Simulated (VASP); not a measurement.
# CmAs (Pm-3m) in VASP: single point with LDA

Aim: the single point of CmAs with LDA.

Everything below comes from runs of VASP 6.6.1. Logs are shortened: lines on timing, memory, paths and dates and some standing lists are left out, and cuts for length are marked.

## Step 1: The cell of the first run

The structure is cubic, space group Pm-3m (No. 221). The conventional cell has a = 3.679 Å, b = 3.679 Å, c = 3.679 Å, α = 90.00°, β = 90.00°, γ = 90.00°. Within 4.2 Å of Cm (site symmetry m-3m) lie 8 As at 3.19 Å and 6 Cm at 3.68 Å. As (site symmetry m-3m) has 8 Cm at 3.19 Å and 6 As at 3.68 Å within 4.2 Å.

## Step 2: Single point, LDA, collinear spin

The input, INCAR:

```
SYSTEM = CmAs
ALGO = Normal
EDIFF = 1E-7
ENCUT = 520
GGA = CA
ISIF = 2
ISMEAR = 0
ISPIN = 2
LASPH = .TRUE.
LCHARG = .FALSE.
LMAXMIX = 6
LORBIT = 11
LREAL = .FALSE.
LWAVE = .FALSE.
MAGMOM = 7 0
NBANDS = 22
NELM = 150
PREC = Accurate
SIGMA = 0.05
```

The input, KPOINTS:

```
k-points
0
G
  10 10 10
  0 0 0
```

The input, POSCAR:

```
CmAs
1.0
    3.6794485134      0.0000000000      0.0000000000
    0.0000000000      3.6794485134      0.0000000000
    0.0000000000      0.0000000000      3.6794485134
Cm As
1 1
Direct
    0.0000000000      0.0000000000      0.0000000000
    0.5000000000      0.5000000000      0.5000000000
```

Potentials or basis: VASP PAW LDA potentials, release 64 (Cm, As).

Run with:

```sh
> cat potpaw_LDA.64/Cm/POTCAR potpaw_LDA.64/As/POTCAR > POTCAR
> mpirun -np 1 vasp_std > vasp.out
```

OUTCAR:

```text
SYSTEM = CmAs
   EDIFF = 1E-7
   ENCUT = 520
   GGA = CA
   ISIF = 2
   ISMEAR = 0
   ISPIN = 2
   LASPH = .TRUE.
   LORBIT = 11
   LREAL = .FALSE.
   NELM = 150
   PREC = Accurate

 ion  position               nearest neighbor table
   1  0.000  0.000  0.000-   2 3.19   2 3.19   2 3.19   2 3.19   2 3.19   2 3.19   2 3.19   2 3.19

   2  0.500  0.500  0.500-   1 3.19   1 3.19   1 3.19   1 3.19   1 3.19   1 3.19   1 3.19   1 3.19

  LATTYP: Found a simple cubic cell.
 ALAT       =     3.6794485134

  Lattice vectors:

 A1 = (   3.6794485134,   0.0000000000,   0.0000000000)
 A2 = (   0.0000000000,   3.6794485134,   0.0000000000)
 A3 = (   0.0000000000,   0.0000000000,   3.6794485134)

Analysis of symmetry for initial positions (statically):
=====================================================================
 Subroutine PRICEL returns:
 Original cell was already a primitive cell.

 Routine SETGRP: Setting up the symmetry group for a
 simple cubic supercell.

 Subroutine GETGRP returns: Found 48 space group operations
 (whereof 48 operations were pure point group operations)
 out of a pool of 48 trial point group operations.

The static configuration has the point symmetry O_h .

Analysis of symmetry for dynamics (positions and initial velocities):
=====================================================================
 Subroutine PRICEL returns:
 Original cell was already a primitive cell.

 Routine SETGRP: Setting up the symmetry group for a
 simple cubic supercell.

 Subroutine GETGRP returns: Found 48 space group operations
 (whereof 48 operations were pure point group operations)
 out of a pool of 48 trial point group operations.

The dynamic configuration has the point symmetry O_h .

Analysis of structural, dynamic, and magnetic symmetry:
=====================================================================
 Subroutine PRICEL returns:
 Original cell was already a primitive cell.

 Routine SETGRP: Setting up the symmetry group for a
 simple cubic supercell.

 Subroutine GETGRP returns: Found 48 space group operations
 (whereof 48 operations were pure point group operations)
 out of a pool of 48 trial point group operations.

The overall configuration has the point symmetry O_h .

 Subroutine INISYM returns: Found 48 space group operations
 (whereof 48 operations are pure point group operations),
 and found     1 'primitive' translations

----------------------------------------------------------------------------------------

                                     Primitive cell

  volume of cell :      49.8136

  direct lattice vectors                    reciprocal lattice vectors
     3.679448513  0.000000000  0.000000000     0.271779859  0.000000000  0.000000000
     0.000000000  3.679448513  0.000000000     0.000000000  0.271779859  0.000000000
     0.000000000  0.000000000  3.679448513     0.000000000  0.000000000  0.271779859

  length of vectors
     3.679448513  3.679448513  3.679448513     0.271779859  0.271779859  0.271779859

  position of ions in fractional coordinates (direct lattice)
     0.000000000  0.000000000  0.000000000
     0.500000000  0.500000000  0.500000000

  ion indices of the primitive-cell ions
   primitive index   ion index
                 1           1
                 2           2

----------------------------------------------------------------------------------------

 KPOINTS: k-points

Automatic generation of k-mesh.
 Grid dimensions read from file:
 generate k-points for:   10   10   10

 Generating k-lattice:

  Cartesian coordinates                     Fractional coordinates (reciprocal lattice)
     0.027177986  0.000000000  0.000000000     0.100000000  0.000000000  0.000000000
     0.000000000  0.027177986  0.000000000     0.000000000  0.100000000  0.000000000
     0.000000000  0.000000000  0.027177986     0.000000000  0.000000000  0.100000000

  Length of vectors
     0.027177986  0.027177986  0.027177986

  Shift w.r.t. Gamma in fractional coordinates (k-lattice)
     0.000000000  0.000000000  0.000000000

 Subroutine IBZKPT returns following result:
 ===========================================

 Found     56 irreducible k-points:

 Following reciprocal coordinates:
            Coordinates               Weight
  0.000000  0.000000  0.000000      1.000000
  0.100000  0.000000  0.000000      6.000000
  0.200000  0.000000  0.000000      6.000000
  0.300000  0.000000  0.000000      6.000000
  0.400000  0.000000  0.000000      6.000000
  0.500000  0.000000  0.000000      3.000000
[... 16 lines left out ...]
  0.200000  0.100000  0.100000     24.000000
  0.300000  0.100000  0.100000     24.000000
 [... further k-points ...]
   k-points           NKPTS =     56   k-points in BZ     NKDIM =     56   number of bands    NBANDS=     22
   number of dos      NEDOS =    301   number of ions     NIONS =      2
   total plane-waves  NPLWV =  21952
   dimension x,y,z NGX =    28 NGY =   28 NGZ =   28
   dimension x,y,z NGXF=    56 NGYF=   56 NGZF=   56
   ions per type =               1   1
   NGX,Y,Z   is equivalent  to a cutoff of  12.65, 12.65, 12.65 a.u.
   NGXF,Y,Z  is equivalent  to a cutoff of  25.30, 25.30, 25.30 a.u.
 SYSTEM =  CmAs
   PREC   = accura    normal or accurate (medium, high low for compatibility)
   ISTART =      0    job   : 0-new  1-cont  2-samecut
   ICHARG =      2    charge: 1-file 2-atom 10-const
   ISPIN  =      2    spin polarized calculation?
   LNONCOLLINEAR =      F non collinear calculations
   LSORBIT =      F    spin-orbit coupling
   LASPH  =      T    aspherical Exc in radial PAW
   ENCUT  =  520.0 eV  38.22 Ry    6.18 a.u.   6.84  6.84  6.84*2*pi/ulx,y,z
   NELM   =    150;   NELMIN=  2; NELMDL= -5     # of ELM steps
   EDIFF  = 0.1E-06   stopping-criterion for ELM
   LREAL  =      F    real-space projection
   EDIFFG = 0.1E-05   stopping-criterion for IOM
   NSW    =      0    number of steps for IOM
   IBRION =     -1    ionic relax: 0-MD 1-quasi-New 2-CG
   NFREE  =      0    steps in history (QN), initial steepest desc. (CG)
   ISIF   =      2    stress and relaxation
   ISYM   =      2    0-nonsym 1-usesym 2-fastsym
   POTIM  = 0.5000    time-step for ionic-motion
   TEBEG  =    0.0;   TEEND  =   0.0 temperature during run
   PSTRESS=    0.0 pullay stress
   NELECT =      23.0000    total number of electrons
   NUPDOWN=      -1.0000    fix difference up-down
   EMIN   =  10.00;   EMAX   =-10.00  energy-range for DOS
[... 5 lines left out ...]
     AMIX     =   0.40;   BMIX     =  1.00
     AMIX_MAG =   1.60;   BMIX_MAG =  1.00
  volume/ion in A,a.u.               =      24.91       168.08
  Fermi-wavevector in a.u.,A,eV,Ry     =   1.265323  2.391114 21.783501  1.601042
  Thomas-Fermi vector in A             =   2.398582
   LORBIT       =     11    0 simple, 1 ext, 2 COOP (PROOUT), +10 PAW based schemes
   GGA     = CA    functional components
   LHFCALC =     F    Hartree Fock is set to
   AEXX    =    0.0000 exact exchange contribution
   IVDW    =     0    specifies the selected vdW correction
   LEPSILON=     F    determine dielectric tensor
   LRPA    =     F    only Hartree local field effects (RPA)
 spin polarized calculation
 Gauss-broadening in eV      SIGMA  =   0.05
  energy-cutoff  :      520.00
  volume of cell :       49.81
 maximum number of plane-waves:      1376
 NGX is ok and might be reduce to    28
   NGX = 13   NGY = 13   NGZ = 13

 number of electron      23.0000000 magnetization       6.9244700

 Free energy of the ion-electron system (eV)
  ---------------------------------------------------
  ext. energy  EPLUGINS =         0.00000000
  ---------------------------------------------------
  free energy    TOTEN  =       -25.15666897 eV

  energy without entropy =      -25.15458237  energy(sigma->0) =      -25.15562567

 E-fermi :   7.9853     XC(G=0): -11.0481

 val. band max:        7.9806809585   @ k =   0.2000   0.0000   0.0000
 cond. band min:       8.0070365469   @ k =   0.5000   0.1000   0.0000
 fundamental gap:      0.0263555884
 Fermi energy:         7.9852553230

 spin component 1

 k-point     1 :       0.0000    0.0000    0.0000
  band No.  band energies     occupation
      1     -43.5645      1.00000
      2     -13.4959      1.00000
      3     -13.4959      1.00000
      4     -13.4959      1.00000
      5      -3.5276      1.00000
      6       5.1807      1.00000
[... 14 lines left out ...]
     21      12.2625      0.00000
     22      18.2224      0.00000

 k-point     2 :       0.1000    0.0000    0.0000
  band No.  band energies     occupation
      1     -43.5633      1.00000
      2     -13.5497      1.00000
      3     -13.4910      1.00000
      4     -13.4910      1.00000
      5      -3.4080      1.00000
      6       5.0963      1.00000
[... 542 lines left out ...]
 k-point    24 :       0.3000    0.1000    0.1000
  band No.  band energies     occupation
      1     -43.5542      1.00000
      2     -13.8338      1.00000
      3     -13.5114      1.00000
      4     -13.5029      1.00000
      5      -2.5002      1.00000
      6       3.9084      1.00000
[... 14 lines left out ...]
     21      14.5563      0.00000
     22      15.9259      0.00000

 [... further k-points ...]

 spin component 2

 k-point     1 :       0.0000    0.0000    0.0000
  band No.  band energies     occupation
      1     -40.3201      1.00000
      2     -11.1041      1.00000
      3     -11.1041      1.00000
      4     -11.1041      1.00000
      5      -3.4459      1.00000
      6       7.5664      1.00000
[... 14 lines left out ...]
     21      13.4127      0.00000
     22      18.6672      0.00000

 k-point     2 :       0.1000    0.0000    0.0000
  band No.  band energies     occupation
      1     -40.3187      1.00000
      2     -11.1750      1.00000
      3     -11.0977      1.00000
      4     -11.0977      1.00000
      5      -3.3187      1.00000
      6       6.7192      1.00000
[... 542 lines left out ...]
 k-point    24 :       0.3000    0.1000    0.1000
  band No.  band energies     occupation
      1     -40.3073      1.00000
      2     -11.5376      1.00000
      3     -11.1235      1.00000
      4     -11.1094      1.00000
      5      -2.3907      1.00000
      6       4.3406      1.00000
[... 14 lines left out ...]
     21      15.2708      0.00000
     22      16.4631      0.00000

 [... further k-points ...]
[... 5 lines left out ...]
  --------------------------------------------------------------------------------------
  -------------------------------------------------------------------------------------
  Total       -3.0421847     -3.0421847     -3.0421847      0.0000000      0.0000000      0.0000000
  in kB      -97.8471026    -97.8471026    -97.8471026      0.0000000      0.0000000      0.0000000
  external PRESSURE =     -97.8471026 kB  Pullay stress =       0.0000000 kB

 VOLUME and BASIS-vectors are now :
 -----------------------------------------------------------------------------
  energy-cutoff  :      520.00
  volume of cell :       49.81
      direct lattice vectors                 reciprocal lattice vectors
     3.679448513  0.000000000  0.000000000     0.271779859  0.000000000  0.000000000
     0.000000000  3.679448513  0.000000000     0.000000000  0.271779859  0.000000000
     0.000000000  0.000000000  3.679448513     0.000000000  0.000000000  0.271779859

 POSITION                                       TOTAL-FORCE (eV/Angst)
 -----------------------------------------------------------------------------------
      0.00000      0.00000      0.00000         0.000000      0.000000      0.000000
      1.83972      1.83972      1.83972         0.000000      0.000000      0.000000
 -----------------------------------------------------------------------------------
    total drift:                                0.000000      0.000000     -0.000000

  FREE ENERGIE OF THE ION-ELECTRON SYSTEM (eV)
  ---------------------------------------------------
  free  energy   TOTEN  =       -25.1566689672 eV

  energy  without entropy=      -25.1545823680  energy(sigma->0) =      -25.15562567

 total charge

# of ion       s       p       d       f       tot
--------------------------------------------------
    1        2.168   6.195   0.668   7.078  16.109
    2        1.234   1.522   0.019   0.000   2.775
--------------------------------------------------
tot          3.402   7.717   0.687   7.078  18.884

 magnetization (x)

# of ion       s       p       d       f       tot
--------------------------------------------------
    1        0.026  -0.142   0.172   6.560   6.616
    2        0.001  -0.069   0.005   0.000  -0.064
--------------------------------------------------
tot          0.027  -0.211   0.177   6.560   6.553
```

Wall time 82 s (1 thread of AMD EPYC 9R45 (Zen 5), shared host); peak memory 0.22 GiB.

Results:

```yaml
Free_energy: -25.1567 eV
Pressure: -9.8 GPa
Net_moment: 6.92 μB per cell
Site_moments: Cm +6.62; As -0.06 μB
Valence_electrons_inside_the_program's_atomic_spheres: Cm 16.11; As 2.77
```

Caveat: the magnetic or orbital state may not be the lowest; the cell stands under tension; spin-orbit coupling is left out, which moves the levels of the heavy elements.
